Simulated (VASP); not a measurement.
The system is ScAlH6.

```
CELL_PARAMETERS angstrom
2.97348 1.70562 1.89180
-2.94163 1.73630 1.81437
0.04249 -3.45151 1.86175
ATOMIC_POSITIONS crystal
Sc 0.50202 0.49126 0.50512
Al 0.99618 0.93197 0.99060
H 0.97577 0.35643 0.34073
H 0.32889 0.98534 0.32733
H 0.33707 0.33927 0.93099
H 0.03924 0.66433 0.64148
H 0.69563 0.04167 0.66598
H 0.68954 0.69248 0.08244
```

```yaml
Program: VASP 6.6.1
Task: relaxation of cell and atoms
Functional: PBEsol
Potentials_or_basis: VASP PAW PBE potentials, release 64 (Sc_sv, Al, H)
Cutoff: 600 eV
k_mesh: 4 × 4 × 4
Occupations: fermi-dirac, width 0.05 eV
Spin: no spin polarisation
```

At the start: pressure 5.1 GPa; volume 7.10 Å³/atom.

Q: Where does the relaxation end?

A: Over 76 steps the energy falls by 102.2 meV/atom and the volume is 7.07 Å³/atom (-0.4 %); space group P1 (No. 1, to 0.1 Å) before and after.

The path:
| step | energy change (eV) | largest force (eV/Å) | pressure (GPa) | volume (Å³) |
| --- | --- | --- | --- | --- |
| 1 | 0.0000 | 3.9131 | 5.06 | 56.77 |
| 3 | -0.5175 | 1.2240 | -1.27 | 58.65 |
| 5 | -0.6768 | 0.4929 | -0.90 | 58.40 |
| 7 | -0.7248 | 0.4655 | 0.52 | 57.70 |
| 9 | -0.7405 | 0.2585 | 0.45 | 57.77 |
| 11 | -0.7478 | 0.0786 | -0.42 | 58.18 |
| 13 | -0.7499 | 0.1096 | 0.14 | 57.86 |
| 15 | -0.7508 | 0.0547 | 0.20 | 57.81 |
| 17 | -0.7514 | 0.0355 | -0.08 | 57.95 |
| 19 | -0.7519 | 0.0603 | 0.02 | 57.92 |
| 21 | -0.7525 | 0.0429 | 0.09 | 57.92 |
| 23 | -0.7526 | 0.0812 | 0.16 | 57.91 |
| 25 | -0.7534 | 0.0445 | 0.13 | 57.98 |
| 27 | -0.7537 | 0.0552 | 0.13 | 58.04 |
| 29 | -0.7553 | 0.0487 | -0.05 | 58.25 |
| 31 | -0.7556 | 0.0612 | -0.13 | 58.37 |
| 33 | -0.7571 | 0.1033 | 0.10 | 58.44 |
| 35 | -0.7580 | 0.0471 | 0.13 | 58.57 |
| 37 | -0.7591 | 0.0405 | -0.24 | 58.86 |
| 39 | -0.7605 | 0.0502 | 0.11 | 58.72 |
| 41 | -0.7615 | 0.1060 | -0.03 | 58.78 |
| 43 | -0.7631 | 0.0623 | -0.13 | 58.82 |
| 45 | -0.7642 | 0.2809 | -0.66 | 58.96 |
| 47 | -0.7657 | 0.1620 | -0.43 | 58.89 |
| 49 | -0.7700 | 0.1419 | -0.42 | 58.78 |
| 51 | -0.7759 | 0.1866 | -0.32 | 58.47 |
| 53 | -0.7892 | 0.1896 | 0.06 | 57.90 |
| 55 | -0.8002 | 0.2156 | -0.19 | 57.66 |
| 57 | -0.8062 | 0.0862 | -0.13 | 57.35 |
| 59 | -0.8104 | 0.0630 | 0.03 | 57.08 |
| 61 | -0.8137 | 0.0426 | -0.08 | 56.88 |
| 63 | -0.8154 | 0.0384 | 0.00 | 56.64 |
| 65 | -0.8162 | 0.0785 | -0.02 | 56.52 |
| 67 | -0.8167 | 0.0371 | 0.14 | 56.41 |
| 69 | -0.8170 | 0.0175 | -0.01 | 56.49 |
| 71 | -0.8172 | 0.0104 | 0.01 | 56.50 |
| 73 | -0.8172 | 0.0219 | -0.02 | 56.53 |
| 75 | -0.8172 | 0.0157 | 0.00 | 56.53 |
| 76 | -0.8172 | 0.0060 | 0.00 | 56.53 |

Final structure:
```
Sc Al H
1.0
     2.92982    1.71321    1.89161
    -2.91867    1.69762    1.88171
    -0.00490   -3.41538    1.88942
Sc Al H
1 1 6
Direct
  0.48905 0.48694 0.52113
  0.00775 0.00395 0.99284
  0.96876 0.38556 0.26650
  0.27356 0.95269 0.37458
  0.38946 0.26275 0.94357
  0.06477 0.62280 0.73283
  0.74071 0.05629 0.61630
  0.63028 0.73180 0.03691
```

Caveat: the k points lie up to 0.42 Å⁻¹ apart in the final cell; the PAW data sets were made with another functional, which shifts forces and pressure a little.

Run time: the PBEsol cell relaxation behind this (8 atoms in its input) needed 18 min of wall time on one MPI rank of Intel Xeon 6975P-C (Granite Rapids). Launch command: `mpirun -np 1 vasp_std > vasp.out`. The host was shared with other jobs.
